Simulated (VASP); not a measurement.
# YS in VASP: further runs, part 2 of 3

VASP 6.6.1. The steps go on from the part before.

## (3) Electric field gradients, LDA (equal xy, yz and zx shear strains of -2 %)

File INCAR:

```
ALGO = Normal ; EDIFF = 1E-8
ENCUT = 400 ; GGA = CA
GGA_COMPAT = F ; ISIF = 2
ISMEAR = -1 ; LASPH = T
LCHARG = F ; LEFG = T
LREAL = F ; LWAVE = F
NBANDS = 16 ; NELM = 120
PREC = Accurate ; SIGMA = 0.01
```

File KPOINTS:

```
k-points
0
Gamma
  8 8 8
```

File POSCAR:

```
YS
1.0
   -0.0548730000      2.7162135000      2.7162135000
    2.7162135000     -0.0548730000      2.7162135000
    2.7162135000      2.7162135000     -0.0548730000
Y S
1 1
Direct
    0.5000000000      0.5000000000      0.5000000000
    0.0000000000      0.0000000000      0.0000000000
```

Potentials or basis: VASP PAW LDA potentials, release 64 (Y_sv, S).

Command:

```
$ cat potpaw_LDA.64/Y_sv/POTCAR potpaw_LDA.64/S/POTCAR > POTCAR
$ mpirun -np 1 vasp_std > vasp.out
```

OUTCAR:

```text
EDIFF = 1E-8
   ENCUT = 400
   GGA = CA
   ISIF = 2
   ISMEAR = -1
   LASPH = T
   LREAL = F
   NELM = 120
   PREC = Accurate

 ion  position               nearest neighbor table
   1  0.500  0.500  0.500-   2 2.74   2 2.74   2 2.74   2 2.74   2 2.74   2 2.74
   2  0.000  0.000  0.000-   1 2.74   1 2.74   1 2.74   1 2.74   1 2.74   1 2.74

  LATTYP: Found a trigonal (rhomboedric) cell.
 ALAT       =     3.8416978800
 COS(alpha) =     0.4797000918

  Lattice vectors:

 A1 = (  -0.0548730000,   2.7162135000,   2.7162135000)
 A2 = (   2.7162135000,  -0.0548730000,   2.7162135000)
 A3 = (   2.7162135000,   2.7162135000,  -0.0548730000)

Analysis of symmetry for initial positions (statically):
=====================================================================
 Subroutine PRICEL returns:
 Original cell was already a primitive cell.

 Routine SETGRP: Setting up the symmetry group for a
 trigonal (rhombohedral) supercell.

 Subroutine GETGRP returns: Found 12 space group operations
 (whereof 12 operations were pure point group operations)
 out of a pool of 12 trial point group operations.

The static configuration has the point symmetry D_3d.

Analysis of symmetry for dynamics (positions and initial velocities):
=====================================================================
 Subroutine PRICEL returns:
 Original cell was already a primitive cell.

 Routine SETGRP: Setting up the symmetry group for a
 trigonal (rhombohedral) supercell.

 Subroutine GETGRP returns: Found 12 space group operations
 (whereof 12 operations were pure point group operations)
 out of a pool of 12 trial point group operations.

The dynamic configuration has the point symmetry D_3d.
[... 159 lines left out ...]
      4     -16.4831      2.00000
      5      -8.3368      2.00000
      6       3.2788      2.00000
[... 433 lines left out ...]
      3     -16.5593      2.00000
      4     -16.5188      2.00000
      5      -7.4929      2.00000
      6       0.5625      2.00000
[... 8 lines left out ...]
     15      14.7688      0.00000
     16      15.1202      0.00000

 [... further k-points ...]

------------------------ aborting loop because EDIFF is reached ----------------------------------------

  FORCE on cell =-STRESS in cart. coord.  units (eV):
  Direction    XX          YY          ZZ          XY          YZ          ZX
  --------------------------------------------------------------------------------------
  -------------------------------------------------------------------------------------
  Total       -0.9664337     -0.9664337     -0.9664337      0.1608215      0.1608215      0.1608215
  in kB      -37.4971018    -37.4971018    -37.4971018      6.2397869      6.2397869      6.2397869
  external PRESSURE =     -37.4971018 kB  Pullay stress =       0.0000000 kB

 VOLUME and BASIS-vectors are now :
 -----------------------------------------------------------------------------
  energy-cutoff  :      400.00
  volume of cell :       41.29
      direct lattice vectors                 reciprocal lattice vectors
    -0.054873000  2.716213500  2.716213500    -0.178593472  0.182275812  0.182275812
     2.716213500 -0.054873000  2.716213500     0.182275812 -0.178593472  0.182275812
     2.716213500  2.716213500 -0.054873000     0.182275812  0.182275812 -0.178593472

 POSITION                                       TOTAL-FORCE (eV/Angst)
 -----------------------------------------------------------------------------------
      2.68878      2.68878      2.68878         0.000000     -0.000000     -0.000000
      0.00000      0.00000      0.00000        -0.000000      0.000000      0.000000
 -----------------------------------------------------------------------------------
    total drift:                                0.000000      0.000000      0.000000

  FREE ENERGIE OF THE ION-ELECTRON SYSTEM (eV)
  ---------------------------------------------------
  free  energy   TOTEN  =       -16.0118371168 eV

  energy  without entropy=      -16.0112522685  energy(sigma->0) =      -16.01154469

 Electric field gradients (V/A^2)
---------------------------------------------------------------------
 ion       V_xx      V_yy      V_zz      V_xy      V_xz      V_yz
---------------------------------------------------------------------
   1       0.000    -0.000    -0.000     1.474     1.474     1.474
   2      -0.000    -0.000    -0.000    -2.083    -2.083    -2.083
---------------------------------------------------------------------

 Electric field gradients after diagonalization (V/A^2)
 (convention: |V_zz| > |V_xx| > |V_yy|)
----------------------------------------------------------------------
 ion       V_xx      V_yy      V_zz     asymmetry (V_yy - V_xx)/ V_zz
----------------------------------------------------------------------
   1      -1.474    -1.474     2.949       0.000
   2       2.083     2.083    -4.165       0.000
----------------------------------------------------------------------

           NMR quadrupolar parameters

 Cq : quadrupolar parameter    Cq=e*Q*V_zz/h
 eta: asymmetry parameters     (V_yy - V_xx)/ V_zz
 Q  : nuclear electric quadrupole moment in mb (millibarn)
----------------------------------------------------------------------
 ion       Cq(MHz)       eta       Q (mb)
----------------------------------------------------------------------
   1       0.007       0.000       1.000
   2      -0.010       0.000       1.000
----------------------------------------------------------------------
```

OSZICAR:

```text
N       E                     dE             d eps       ncg     rms          rms(c)
DAV:   1     0.492662549739E+02    0.49266E+02   -0.66538E+03  2088   0.783E+02
DAV:   2    -0.133114095757E+02   -0.62578E+02   -0.59747E+02  2888   0.191E+02
DAV:   3    -0.167437692555E+02   -0.34324E+01   -0.34127E+01  3152   0.337E+01
DAV:   4    -0.168237307922E+02   -0.79962E-01   -0.79932E-01  2672   0.473E+00
DAV:   5    -0.168253814232E+02   -0.16506E-02   -0.16506E-02  2784   0.566E-01    0.268E+01
DAV:   6    -0.160845982131E+02    0.74078E+00   -0.10060E+00  2472   0.633E+00    0.199E+01
DAV:   7    -0.160239575720E+02    0.60641E-01   -0.37968E-01  3160   0.384E+00    0.635E+00
DAV:   8    -0.160127695454E+02    0.11188E-01   -0.80180E-02  2504   0.174E+00    0.532E-01
DAV:   9    -0.160119941061E+02    0.77544E-03   -0.63616E-03  2360   0.514E-01    0.221E-01
DAV:  10    -0.160118472535E+02    0.14685E-03   -0.37263E-04  2608   0.161E-01    0.150E-01
DAV:  11    -0.160118429661E+02    0.42874E-05   -0.17289E-04  2696   0.883E-02    0.104E-01
DAV:  12    -0.160118373682E+02    0.55979E-05   -0.30356E-05  2512   0.403E-02    0.352E-02
DAV:  13    -0.160118373320E+02    0.36192E-07   -0.16460E-06  2568   0.958E-03    0.149E-02
DAV:  14    -0.160118371162E+02    0.21582E-06   -0.70031E-07  2544   0.590E-03    0.551E-03
DAV:  15    -0.160118371168E+02   -0.57776E-09   -0.59186E-08  2432   0.179E-03
   1 F= -.16011837E+02 E0= -.16011545E+02  d E =-.584848E-03
```

stdout:

```text
POSCAR found type information on POSCAR Y S
 POSCAR found :  2 types and       2 ions
 scaLAPACK will be used
 LDA part: xc-table for (Slater(with rela. corr.)+CA(PZ))
 , standard interpolation
 POSCAR, INCAR and KPOINTS ok, starting setup
 FFT: planning ... GRIDC
 FFT: planning ... GRID_SOFT
 FFT: planning ... GRID
 WAVECAR not read
 entering main loop
ion   1

ion   2
```

It took 38 s on 1 thread of Intel Xeon 8481C, shared host; peak memory 0.17 GiB.

Results:

```yaml
Free_energy: -16.0118 eV
Pressure: -3.7 GPa
Band_gap_on_the_k_mesh: zero (an odd number of electrons rules out a gap without spin polarisation)
Largest_electric_field_gradient_by_atom: Y +2.9; S -4.2 V/Å²
```

Levels at points of the mesh, in eV from the Fermi level:
```csv
k point,band 4,band 5,band 6,band 7,band 8,band 9,band 10,band 11,band 12,band 13
"(0.00, 0.00, 0.00)",-23.12,-14.97,-3.36,-3.36,-3.22,-0.29,-0.29,0.02,0.67,0.67
"(0.50, 0.00, 0.00)",-23.16,-13.65,-7.07,-5.23,-5.06,2.13,2.54,2.60,3.04,5.86
"(0.50, 0.50, 0.00)",-23.25,-14.33,-5.43,-4.09,-3.95,-2.33,1.91,3.11,3.84,3.88
"(0.50, 0.50, 0.50)",-23.18,-13.61,-7.05,-5.31,-5.31,2.03,2.79,2.89,2.89,5.91
```

Electric field gradients, principal values (V/Å²):
| atom | least | middle | greatest (by size) |
| --- | --- | --- | --- |
| 1 Y | -1.474 | -1.474 | 2.949 |
| 2 S | 2.083 | 2.083 | -4.165 |

Caveat: the cell differs from its parent crystal (equal xy, yz and zx shear strains of -2 %); the cell stands under tension; without QUAD_EFG the Cq values of the log hold for a quadrupole moment of 1 mb, not for the nuclei; an odd number of electrons without spin polarisation forces a metal; a magnetic or distorted state may lie lower.

## (4) Electric field gradients, LDA (equal xx and yy strain of -2 %)

File INCAR:

```
SYSTEM = YS
PREC = Accurate ; ENCUT = 400
EDIFF = 1E-8 ; ISMEAR = -1
SIGMA = 0.01 ; LREAL = .FALSE.
LASPH = .TRUE. ; NELM = 120
ALGO = Normal ; ISIF = 2
LWAVE = .FALSE. ; LCHARG = .FALSE.
GGA = CA ; LEFG = .TRUE.
NBANDS = 16 ; GGA_COMPAT = .FALSE.
```

File KPOINTS:

```
Automatic mesh
0
G
  8 8 8
  0 0 0
```

File POSCAR:

```
YS
1.0
    0.0000000000      2.6887770000      2.7436500000
    2.6887770000      0.0000000000      2.7436500000
    2.6887770000      2.6887770000      0.0000000000
Y S
1 1
Direct
    0.5000000000      0.5000000000      0.5000000000
    0.0000000000      0.0000000000      0.0000000000
```

Potentials or basis: VASP PAW LDA potentials, release 64 (Y_sv, S).

Command:

```
$ cat potpaw_LDA.64/Y_sv/POTCAR potpaw_LDA.64/S/POTCAR > POTCAR
$ mpirun -np 1 vasp_std > vasp.out
```

OUTCAR:

```text
SYSTEM = YS
   PREC = Accurate
   ENCUT = 400
   EDIFF = 1E-8
   ISMEAR = -1
   LREAL = .FALSE.
   LASPH = .TRUE.
   NELM = 120
   ISIF = 2
   GGA = CA

 ion  position               nearest neighbor table
   1  0.500  0.500  0.500-   2 2.69   2 2.69   2 2.69   2 2.69   2 2.74   2 2.74
   2  0.000  0.000  0.000-   1 2.69   1 2.69   1 2.69   1 2.69   1 2.74   1 2.74

  LATTYP: Found a body centered tetragonal cell.
 ALAT       =     3.8025048996
 C/A-ratio  =     1.4430750636

  Lattice vectors:

[... 670 lines left out ...]
  ---------------------------------------------------
  free  energy   TOTEN  =       -16.0252112942 eV

  energy  without entropy=      -16.0246038027  energy(sigma->0) =      -16.02490755

 Electric field gradients (V/A^2)
---------------------------------------------------------------------
 ion       V_xx      V_yy      V_zz      V_xy      V_xz      V_yz
---------------------------------------------------------------------
   1     -11.380   -11.380    22.760     0.000     0.000     0.000
   2      -4.788    -4.788     9.577    -0.000     0.000     0.000
---------------------------------------------------------------------

 Electric field gradients after diagonalization (V/A^2)
 (convention: |V_zz| > |V_xx| > |V_yy|)
----------------------------------------------------------------------
 ion       V_xx      V_yy      V_zz     asymmetry (V_yy - V_xx)/ V_zz
----------------------------------------------------------------------
   1     -11.380   -11.380    22.760       0.000
   2      -4.789    -4.788     9.577       0.000
----------------------------------------------------------------------

           NMR quadrupolar parameters

 Cq : quadrupolar parameter    Cq=e*Q*V_zz/h
 eta: asymmetry parameters     (V_yy - V_xx)/ V_zz
 Q  : nuclear electric quadrupole moment in mb (millibarn)
----------------------------------------------------------------------
 ion       Cq(MHz)       eta       Q (mb)
----------------------------------------------------------------------
   1       0.055       0.000       1.000
   2       0.023       0.000       1.000
----------------------------------------------------------------------
```

OSZICAR:

```text
N       E                     dE             d eps       ncg     rms          rms(c)
DAV:   1     0.484113870899E+02    0.48411E+02   -0.67361E+03  1912   0.786E+02
DAV:   2    -0.136673139222E+02   -0.62079E+02   -0.58647E+02  2616   0.189E+02
DAV:   3    -0.167478014833E+02   -0.30805E+01   -0.30602E+01  2768   0.322E+01
DAV:   4    -0.168135602344E+02   -0.65759E-01   -0.65733E-01  2432   0.434E+00
DAV:   5    -0.168146901333E+02   -0.11299E-02   -0.11299E-02  2552   0.471E-01    0.294E+01
DAV:   6    -0.160936677227E+02    0.72102E+00   -0.97755E-01  2240   0.637E+00    0.214E+01
DAV:   7    -0.160395966368E+02    0.54071E-01   -0.40595E-01  2832   0.401E+00    0.607E+00
DAV:   8    -0.160259166841E+02    0.13680E-01   -0.85082E-02  2232   0.186E+00    0.493E-01
DAV:   9    -0.160252751862E+02    0.64150E-03   -0.58611E-03  2152   0.517E-01    0.225E-01
DAV:  10    -0.160252307831E+02    0.44403E-04   -0.23033E-04  2448   0.120E-01    0.154E-01
DAV:  11    -0.160252179517E+02    0.12831E-04   -0.19526E-04  2392   0.946E-02    0.130E-01
DAV:  12    -0.160252112034E+02    0.67483E-05   -0.30391E-05  2256   0.417E-02    0.338E-02
DAV:  13    -0.160252115651E+02   -0.36167E-06   -0.22798E-06  2480   0.107E-02    0.114E-02
DAV:  14    -0.160252113004E+02    0.26467E-06   -0.86757E-07  2264   0.696E-03    0.675E-03
DAV:  15    -0.160252112942E+02    0.62714E-08   -0.63663E-08  2272   0.184E-03
   1 F= -.16025211E+02 E0= -.16024908E+02  d E =-.607491E-03
```

stdout:

```text
POSCAR found type information on POSCAR Y S
 POSCAR found :  2 types and       2 ions
 scaLAPACK will be used
 LDA part: xc-table for (Slater(with rela. corr.)+CA(PZ))
 , standard interpolation
 POSCAR, INCAR and KPOINTS ok, starting setup
 FFT: planning ... GRIDC
 FFT: planning ... GRID_SOFT
 FFT: planning ... GRID
 WAVECAR not read
 entering main loop
ion   1

ion   2
```

It took 22 s on 1 thread of Intel Xeon 8481C, shared host; peak memory 0.17 GiB.

What came out:

- Free energy: -16.0252 eV
- Pressure: 0.5 GPa
- Band gap on the k mesh: zero (an odd number of electrons rules out a gap without spin polarisation)
- Largest electric field gradient by atom: Y +22.8; S +9.6 V/Å²

Levels at points of the mesh, in eV from the Fermi level:
```csv
k point,band 5,band 6,band 7,band 8,band 9,band 10,band 11,band 12,band 13,band 14
"(0.00, 0.00, 0.00)",-15.12,-3.36,-3.29,-3.29,-0.35,-0.16,-0.16,0.55,0.72,1.68
"(0.50, 0.00, 0.00)",-13.63,-7.22,-5.31,-5.31,2.17,2.86,2.89,2.98,6.02,6.23
"(0.50, 0.50, 0.00)",-14.46,-5.53,-3.96,-3.96,-2.46,1.93,3.47,4.03,4.03,4.34
"(0.50, 0.00, 0.50)",-14.45,-5.40,-4.07,-4.02,-2.47,1.99,3.43,3.92,4.10,4.43
```

Electric field gradients, principal values (V/Å²):
| atom | least | middle | greatest (by size) |
| --- | --- | --- | --- |
| 1 Y | -11.380 | -11.380 | 22.760 |
| 2 S | -4.788 | -4.789 | 9.577 |

Caveat: the cell differs from its parent crystal (equal xx and yy strain of -2 %); the stress differs along the axes, from -3 to 2 GPa; without QUAD_EFG the Cq values of the log hold for a quadrupole moment of 1 mb, not for the nuclei; an odd number of electrons without spin polarisation forces a metal; a magnetic or distorted state may lie lower.

(Continued in part 3 of 3.)
